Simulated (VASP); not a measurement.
# BP (F-43m) in VASP: settings compared

BP is run at these levels: r2SCAN, PBE; tasks: single point.

Everything below comes from runs of VASP 6.6.1. Logs are shortened: lines on timing, memory, paths and dates and some standing lists are left out, and cuts for length are marked.

**1. The cell of the first run**

It takes space group F-43m (No. 216, cubic). Conventional cell: a = 4.537 Å, b = 4.537 Å, c = 4.537 Å, α = 90.00°, β = 90.00°, γ = 90.00°. B (site symmetry -43m) has 4 P at 1.96 Å within 2.6 Å. P (site symmetry -43m) has 4 B at 1.96 Å within 2.6 Å.

**2. Single point, r2SCAN**

The input, POSCAR:

```
BP
1.0
    0.0000000000      2.2683154573      2.2683154573
    2.2683154573      0.0000000000      2.2683154573
    2.2683154573      2.2683154573      0.0000000000
B P
1 1
Direct
    0.0000000000      0.0000000000      0.0000000000
    0.2500000000      0.2500000000      0.2500000000
```

The input, INCAR.step1:

```
PREC = Accurate
ENCUT = 550
ISMEAR = 0
SIGMA = 0.01
LREAL = False
LASPH = True
NELM = 120
NBANDS = 11
GGA = PE
ALGO = Normal
EDIFF = 1E-5
LWAVE = True
LCHARG = False
GGA_COMPAT = False
```

The input, INCAR.step2:

```
PREC = Accurate
ENCUT = 550
EDIFF = 1E-6
ISMEAR = 0
SIGMA = 0.01
LREAL = False
LASPH = True
NELM = 120
ALGO = Normal
ISIF = 2
LWAVE = False
LCHARG = False
METAGGA = R2SCAN
LMIXTAU = True
NBANDS = 11
ISTART = 1
GGA_COMPAT = False
```

The input, KPOINTS:

```
regular mesh
0
Gamma
  6 6 6
```

Potentials or basis: VASP PAW PBE potentials, release 64 (B, P).

Command:

```bash
> cat potpaw_PBE.64/B/POTCAR potpaw_PBE.64/P/POTCAR > POTCAR
> cp INCAR.step1 INCAR
> mpirun -np 1 vasp_std > vasp.out
> cp INCAR.step2 INCAR
> mpirun -np 1 vasp_std > vasp.out
```

OUTCAR:

```text
PREC = Accurate
   ENCUT = 550
   EDIFF = 1E-6
   ISMEAR = 0
   LREAL = False
   LASPH = True
   NELM = 120
   ISIF = 2
   METAGGA = R2SCAN
   ISTART = 1

 ion  position               nearest neighbor table
   1  0.000  0.000  0.000-   2 1.96   2 1.96   2 1.96   2 1.96
   2  0.250  0.250  0.250-   1 1.96   1 1.96   1 1.96   1 1.96

  LATTYP: Found a face centered cubic cell.
 ALAT       =     4.5366309146

  Lattice vectors:

 A1 = (   0.0000000000,   2.2683154573,   2.2683154573)
 A2 = (   2.2683154573,   0.0000000000,   2.2683154573)
 A3 = (   2.2683154573,   2.2683154573,   0.0000000000)

Analysis of symmetry for initial positions (statically):
=====================================================================
 Subroutine PRICEL returns:
 Original cell was already a primitive cell.

 Routine SETGRP: Setting up the symmetry group for a
 face centered cubic supercell.

 Subroutine GETGRP returns: Found 24 space group operations
 (whereof 24 operations were pure point group operations)
 out of a pool of 48 trial point group operations.

The static configuration has the point symmetry T_d .

Analysis of symmetry for dynamics (positions and initial velocities):
=====================================================================
 Subroutine PRICEL returns:
 Original cell was already a primitive cell.

 Routine SETGRP: Setting up the symmetry group for a
 face centered cubic supercell.

 Subroutine GETGRP returns: Found 24 space group operations
 (whereof 24 operations were pure point group operations)
 out of a pool of 48 trial point group operations.

The dynamic configuration has the point symmetry T_d .

 Subroutine INISYM returns: Found 24 space group operations
 (whereof 24 operations are pure point group operations),
 and found     1 'primitive' translations

----------------------------------------------------------------------------------------

                                     Primitive cell

  volume of cell :      23.3421

  direct lattice vectors                    reciprocal lattice vectors
     0.000000000  2.268315457  2.268315457    -0.220427894  0.220427894  0.220427894
     2.268315457  0.000000000  2.268315457     0.220427894 -0.220427894  0.220427894
     2.268315457  2.268315457  0.000000000     0.220427894  0.220427894 -0.220427894

  length of vectors
     3.207882483  3.207882483  3.207882483     0.381792312  0.381792312  0.381792312

  position of ions in fractional coordinates (direct lattice)
     0.000000000  0.000000000  0.000000000
     0.250000000  0.250000000  0.250000000

  ion indices of the primitive-cell ions
   primitive index   ion index
                 1           1
                 2           2

----------------------------------------------------------------------------------------

 KPOINTS: regular mesh

Automatic generation of k-mesh.
 Grid dimensions read from file:
 generate k-points for:    6    6    6

 Generating k-lattice:

  Cartesian coordinates                     Fractional coordinates (reciprocal lattice)
    -0.036737982  0.036737982  0.036737982     0.166666667  0.000000000  0.000000000
     0.036737982 -0.036737982  0.036737982     0.000000000  0.166666667  0.000000000
     0.036737982  0.036737982 -0.036737982     0.000000000  0.000000000  0.166666667

  Length of vectors
     0.063632052  0.063632052  0.063632052

  Shift w.r.t. Gamma in fractional coordinates (k-lattice)
     0.000000000  0.000000000  0.000000000

 Subroutine IBZKPT returns following result:
 ===========================================

 Found     16 irreducible k-points:

 Following reciprocal coordinates:
            Coordinates               Weight
  0.000000  0.000000  0.000000      1.000000
  0.166667  0.000000  0.000000      8.000000
  0.333333  0.000000  0.000000      8.000000
  0.500000  0.000000  0.000000      4.000000
  0.166667  0.166667  0.000000      6.000000
  0.333333  0.166667  0.000000     24.000000
[... 8 lines left out ...]
 -0.333333  0.333333  0.166667     24.000000
 -0.333333  0.500000  0.166667     12.000000
   k-points           NKPTS =     16   k-points in BZ     NKDIM =     16   number of bands    NBANDS=     11
   number of dos      NEDOS =    301   number of ions     NIONS =      2
   total plane-waves  NPLWV =  21952
   dimension x,y,z NGX =    28 NGY =   28 NGZ =   28
   dimension x,y,z NGXF=    56 NGYF=   56 NGZF=   56
   ions per type =               1   1
   NGX,Y,Z   is equivalent  to a cutoff of  14.51, 14.51, 14.51 a.u.
   NGXF,Y,Z  is equivalent  to a cutoff of  29.02, 29.02, 29.02 a.u.
 SYSTEM =  unknown system
   PREC   = accura    normal or accurate (medium, high low for compatibility)
   ISTART =      1    job   : 0-new  1-cont  2-samecut
   ICHARG =      0    charge: 1-file 2-atom 10-const
   ISPIN  =      1    spin polarized calculation?
   LNONCOLLINEAR =      F non collinear calculations
   LSORBIT =      F    spin-orbit coupling
   LASPH  =      T    aspherical Exc in radial PAW
   ENCUT  =  550.0 eV  40.42 Ry    6.36 a.u.   6.13  6.13  6.13*2*pi/ulx,y,z
   NELM   =    120;   NELMIN=  2; NELMDL=  0     # of ELM steps
   EDIFF  = 0.1E-05   stopping-criterion for ELM
   LREAL  =      F    real-space projection
   EDIFFG = 0.1E-04   stopping-criterion for IOM
   NSW    =      0    number of steps for IOM
   IBRION =     -1    ionic relax: 0-MD 1-quasi-New 2-CG
   NFREE  =      0    steps in history (QN), initial steepest desc. (CG)
   ISIF   =      2    stress and relaxation
   ISYM   =      2    0-nonsym 1-usesym 2-fastsym
   POTIM  = 0.5000    time-step for ionic-motion
   TEBEG  =    0.0;   TEEND  =   0.0 temperature during run
   PSTRESS=    0.0 pullay stress
   NELECT =       8.0000    total number of electrons
   NUPDOWN=      -1.0000    fix difference up-down
   EMIN   =  10.00;   EMAX   =-10.00  energy-range for DOS
   EFERMI =   0.00;   METHOD = LEGACY
   ISMEAR =     0;   SIGMA  =   0.01  broadening in eV -4-tet -1-fermi 0-gaus
   EFERMI_NEDOS =   21; number of points for ismear=-14 and -15
   IALGO  =     38    algorithm
   IMIX   =      4    mixing-type and parameters
     AMIX     =   0.40;   BMIX     =  1.00
     AMIX_MAG =   1.60;   BMIX_MAG =  1.00
  volume/ion in A,a.u.               =      11.67        78.76
  Fermi-wavevector in a.u.,A,eV,Ry     =   1.145666  2.164995 17.858336  1.312551
  Thomas-Fermi vector in A             =   2.282354
   LORBIT       =      0    0 simple, 1 ext, 2 COOP (PROOUT), +10 PAW based schemes
   METAGGA = R2SCAN    functional components
   LHFCALC =     F    Hartree Fock is set to
   AEXX    =    0.0000 exact exchange contribution
   IVDW    =     0    specifies the selected vdW correction
   LEPSILON=     F    determine dielectric tensor
   LRPA    =     F    only Hartree local field effects (RPA)
 non-spin polarized calculation
 Gauss-broadening in eV      SIGMA  =   0.01
  energy-cutoff  :      550.00
  volume of cell :       23.34
 maximum number of plane-waves:       701
 NGX is ok and might be reduce to    28
   NGX = 13   NGY = 13   NGZ = 13

 number of electron       8.0000000 magnetization

 Free energy of the ion-electron system (eV)
  ---------------------------------------------------
  ext. energy  EPLUGINS =         0.00000000
  ---------------------------------------------------
  free energy    TOTEN  =       -17.29554049 eV

  energy without entropy =      -17.29554049  energy(sigma->0) =      -17.29554049

 E-fermi :   7.5386     XC(G=0): -11.5022

 val. band max:        7.4047182964   @ k =   0.0000   0.0000   0.0000
 cond. band min:       8.9403540848   @ k =   0.5000   0.5000   0.0000
 fundamental gap:      1.5356357883
 Fermi energy:         7.5385864023

 k-point     1 :       0.0000    0.0000    0.0000
  band No.  band energies     occupation
      1      -8.8635      2.00000
      2       7.4047      2.00000
      3       7.4047      2.00000
      4       7.4047      2.00000
      5      11.0452      0.00000
      6      11.0452      0.00000
      7      11.0452      0.00000
      8      15.4307      0.00000
      9      19.8112      0.00000
     10      20.0507      0.00000
     11      20.0507      0.00000

 k-point     2 :       0.1667    0.0000    0.0000
  band No.  band energies     occupation
      1      -8.3400      2.00000
      2       4.4177      2.00000
      3       6.7001      2.00000
      4       6.7001      2.00000
      5      11.7615      0.00000
      6      12.0098      0.00000
      7      12.0098      0.00000
      8      16.7810      0.00000
      9      18.8712      0.00000
     10      18.8712      0.00000
     11      21.0885      0.00000

 k-point     3 :       0.3333    0.0000    0.0000
  band No.  band energies     occupation
      1      -6.8496      2.00000
      2       0.3191      2.00000
      3       5.8466      2.00000
      4       5.8466      2.00000
      5      11.6658      0.00000
      6      12.5921      0.00000
      7      12.5921      0.00000
      8      18.3263      0.00000
      9      19.9256      0.00000
     10      19.9256      0.00000
     11      21.7423      0.00000

 k-point     4 :       0.5000    0.0000    0.0000
  band No.  band energies     occupation
      1      -5.3677      2.00000
      2      -2.1029      2.00000
      3       5.5384      2.00000
      4       5.5384      2.00000
      5      11.5478      0.00000
      6      12.4335      0.00000
      7      12.4335      0.00000
      8      18.3245      0.00000
      9      22.8923      0.00000
     10      22.8923      0.00000
     11      23.2731      0.00000
[... 127 lines left out ...]
 k-point    14 :       0.5000    0.3333    0.1667
  band No.  band energies     occupation
      1      -5.5578      2.00000
      2       0.4952      2.00000
      3       2.1501      2.00000
      4       3.9700      2.00000
      5      11.7556      0.00000
      6      13.3469      0.00000
      7      14.3418      0.00000
      8      17.5980      0.00000
      9      21.0135      0.00000
     10      21.7473      0.00000
     11      26.2950      0.00000

 k-point    15 :      -0.3333    0.3333    0.1667
  band No.  band energies     occupation
      1      -4.1723      2.00000
      2      -1.1931      2.00000
      3       1.6267      2.00000
      4       3.2291      2.00000
      5      12.3048      0.00000
      6      13.5036      0.00000
      7      16.6523      0.00000
      8      17.1875      0.00000
      9      18.5868      0.00000
     10      23.1772      0.00000
     11      26.0392      0.00000

 k-point    16 :      -0.3333    0.5000    0.1667
  band No.  band energies     occupation
      1      -3.4914      2.00000
      2      -1.3707      2.00000
      3       1.8512      2.00000
      4       1.9749      2.00000
      5      11.5702      0.00000
      6      12.2112      0.00000
      7      17.1778      0.00000
      8      17.8641      0.00000
      9      21.2741      0.00000
     10      24.6200      0.00000
     11      24.8810      0.00000

------------------------ aborting loop because EDIFF is reached ----------------------------------------

  FORCE on cell =-STRESS in cart. coord.  units (eV):
  Direction    XX          YY          ZZ          XY          YZ          ZX
  --------------------------------------------------------------------------------------
  -------------------------------------------------------------------------------------
  Total       -0.0583179     -0.0583179     -0.0583179      0.0000000      0.0000000     -0.0000000
  in kB       -4.0028777     -4.0028777     -4.0028777      0.0000000      0.0000000     -0.0000000
  external PRESSURE =      -4.0028777 kB  Pullay stress =       0.0000000 kB

 VOLUME and BASIS-vectors are now :
 -----------------------------------------------------------------------------
  energy-cutoff  :      550.00
  volume of cell :       23.34
      direct lattice vectors                 reciprocal lattice vectors
     0.000000000  2.268315457  2.268315457    -0.220427894  0.220427894  0.220427894
     2.268315457  0.000000000  2.268315457     0.220427894 -0.220427894  0.220427894
     2.268315457  2.268315457  0.000000000     0.220427894  0.220427894 -0.220427894

 POSITION                                       TOTAL-FORCE (eV/Angst)
 -----------------------------------------------------------------------------------
      0.00000      0.00000      0.00000        -0.000000     -0.000000      0.000000
      1.13416      1.13416      1.13416         0.000000      0.000000     -0.000000
 -----------------------------------------------------------------------------------
    total drift:                               -0.000000     -0.000000     -0.000000

  FREE ENERGIE OF THE ION-ELECTRON SYSTEM (eV)
  ---------------------------------------------------
  free  energy   TOTEN  =       -17.2955404922 eV

  energy  without entropy=      -17.2955404922  energy(sigma->0) =      -17.29554049
```

It used 32 s of CPU time on 1 thread of Intel Xeon 8481C (shared host).

What came out:

```yaml
Free_energy: -17.2955 eV
Pressure: -0.4 GPa
Band_gap_on_the_k_mesh: 1.54 eV (least direct gap 3.64 eV)
```

Caveat: the PAW data sets were made with another functional, which shifts forces and pressure a little. A k mesh can miss the band edges.

**3. Single point, PBE**

The input, INCAR:

```
PREC     = Accurate       # precision mode
ENCUT    = 500            # plane-wave cutoff, eV
EDIFF    = 1E-6           # SCF threshold, eV
ISMEAR   = 0              # smearing method
SIGMA    = 0.01           # smearing width, eV
LREAL    = F              # projectors in reciprocal space
LASPH    = T              # aspherical terms in the spheres
NELM     = 120            # most SCF steps
ALGO     = Normal         # electronic algorithm
ISIF     = 2              # what is computed and relaxed
LWAVE    = F              # write WAVECAR
LCHARG   = F              # write CHGCAR
GGA      = PE             # functional
NBANDS   = 11             # bands
GGA_COMPAT= F
```

The input, KPOINTS:

```
Automatic mesh
0
Gamma
  10 10 10
```

POSCAR is that of step 2.

Potentials or basis: VASP PAW PBE potentials, release 64 (B, P).

Command:

```bash
> cat potpaw_PBE.64/B/POTCAR potpaw_PBE.64/P/POTCAR > POTCAR
> mpirun -np 1 vasp_std > vasp.out
```

Wall time 6.7 s (1 thread of Intel Xeon 8481C, shared host); peak memory 0.13 GiB.

It converged, with:

| Property | Result |
| --- | --- |
| Free energy | -12.9300 eV |
| Pressure | 1.0 GPa |
| Band gap on the k mesh | 1.24 eV (least direct gap 3.40 eV) |

Levels at points of the mesh, in eV from the valence-band top:
| k point | band 1 | band 2 | band 3 | band 4 | band 5 | band 6 | band 7 | band 8 | band 9 |
| --- | --- | --- | --- | --- | --- | --- | --- | --- | --- |
| (0.00, 0.00, 0.00) | -15.47 | 0.00 | 0.00 | 0.00 | 3.40 | 3.40 | 3.40 | 7.39 | 11.52 |
| (0.50, 0.00, 0.00) | -12.14 | -9.04 | -1.76 | -1.76 | 3.79 | 4.71 | 4.71 | 10.13 | 14.63 |
| (0.50, 0.50, 0.00) | -10.61 | -8.59 | -4.12 | -4.12 | 1.33 | 1.66 | 12.13 | 12.13 | 15.24 |

A k mesh can miss the band edges. A hybrid or GW would open this gap; PBE tends to underestimate it.
